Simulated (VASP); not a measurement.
The system is Ge5F.

```
Ge F
1.0
     0.00000    3.75815    3.75815
     3.75815    0.00000    3.75815
     3.75815    3.75815    0.00000
Ge F
5 1
Direct
  0.75000 0.75000 0.75000
  0.37589 0.37589 0.87233
  0.37589 0.87233 0.37589
  0.37589 0.37589 0.37589
  0.87233 0.37589 0.37589
  0.00000 0.00000 0.00000
```

The cell was generated, and may not be a known phase.

| Quantity | Value |
| --- | --- |
| Program | VASP 6.6.1 |
| Task | relaxation of cell and atoms |
| Functional | PBE |
| Potentials or basis | VASP PAW PBE potentials, release 64 (Ge_d, F) |
| Cutoff | 600 eV |
| k mesh | 4 × 4 × 4 |
| Occupations | gaussian, width 0.1 eV |
| Spin | no spin polarisation |

At the start: pressure 5.1 GPa; volume 17.69 Å³/atom.

**Question.** Where does the relaxation end?

**Answer.** Over 4 steps the energy falls by 21.7 meV/atom and the volume is 18.98 Å³/atom (+7.3 %); space group F-43m (No. 216, to 0.1 Å) before and after.

The path:
| step | energy change (eV) | largest force (eV/Å) | pressure (GPa) | volume (Å³) |
| --- | --- | --- | --- | --- |
| 1 | 0.0000 | 0.4883 | 5.07 | 106.16 |
| 2 | -0.1264 | 0.1247 | -0.59 | 114.99 |
| 3 | -0.1296 | 0.0542 | 0.09 | 113.67 |
| 4 | -0.1300 | 0.0055 | 0.02 | 113.86 |

Final structure:
```cif
data_structure
_symmetry_space_group_name_H-M 'P 1'
_symmetry_Int_Tables_number 1
_cell_length_a 5.4403
_cell_length_b 5.4403
_cell_length_c 5.4403
_cell_angle_alpha 60.000
_cell_angle_beta 60.000
_cell_angle_gamma 60.000
_cell_volume 113.86
loop_
_atom_site_label
_atom_site_type_symbol
_atom_site_fract_x
_atom_site_fract_y
_atom_site_fract_z
_atom_site_occupancy
Ge1 Ge 0.75000 0.75000 0.75000 1
Ge2 Ge 0.37452 0.37452 0.87643 1
Ge3 Ge 0.37452 0.87643 0.37452 1
Ge4 Ge 0.37452 0.37452 0.37452 1
Ge5 Ge 0.87643 0.37452 0.37452 1
F1 F 0.00000 0.00000 0.00000 1
```

Caveat: the k points lie up to 0.35 Å⁻¹ apart in the final cell, too coarse for converged energies and pressures of a metal; an odd number of electrons without spin polarisation forces a metal; a magnetic or distorted state may lie lower.

Timing: the PBE cell relaxation behind this (6 atoms in its input) needed 1.9 min of wall time on one MPI rank of Intel Xeon 6975P-C (Granite Rapids). Command: `mpirun -np 1 vasp_std > vasp.out`. The host was shared with other jobs.
